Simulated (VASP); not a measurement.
Al: single point with PBEsol

Al:

```
Al
1.0
    -1.57554    1.57554    1.62304
     1.57554   -1.57554    1.62304
     1.57554    1.57554   -1.62304
Al
1
Direct
  0.00000 0.00000 0.00000
```

```yaml
Program: VASP 6.6.1
Task: single point
Functional: PBEsol
Potentials_or_basis: VASP PAW PBE potentials, release 64 (Al)
Cutoff: 500 eV
k_mesh: 22 × 22 × 22
Occupations: methfessel-paxton, width 0.05 eV
Spin: no spin polarisation
Dipole_correction: no
Further_INCAR_settings: ALGO = Normal; EDIFF = 1e-06; NBANDS = 8
```

```json
{
  "Pressure": "2.2 GPa",
  "Band gap on the k mesh": "zero (an odd number of electrons rules out a gap without spin polarisation)"
}
```

Stress tensor (GPa, compression positive):
```
2.09 0.00 0.00
0.00 2.09 0.00
0.00 0.00 2.31
```

Levels at points of the mesh, in eV from the Fermi level:
```tsv
k point	band 1	band 2	band 3	band 4
(0.00, 0.00, 0.00)	-11.29	13.17	13.17	13.86
(0.50, 0.00, 0.00)	-4.45	-3.97	8.53	8.53
(0.50, 0.50, 0.00)	-4.31	-3.70	7.91	7.97
(0.50, 0.50, 0.50)	1.36	2.19	2.19	2.71
```

It took 48 s on 1 thread of Intel Xeon 8481C (shared host), peak memory 0.19 GiB.

Caveat: the PAW data sets were made with another functional, which shifts forces and pressure a little.
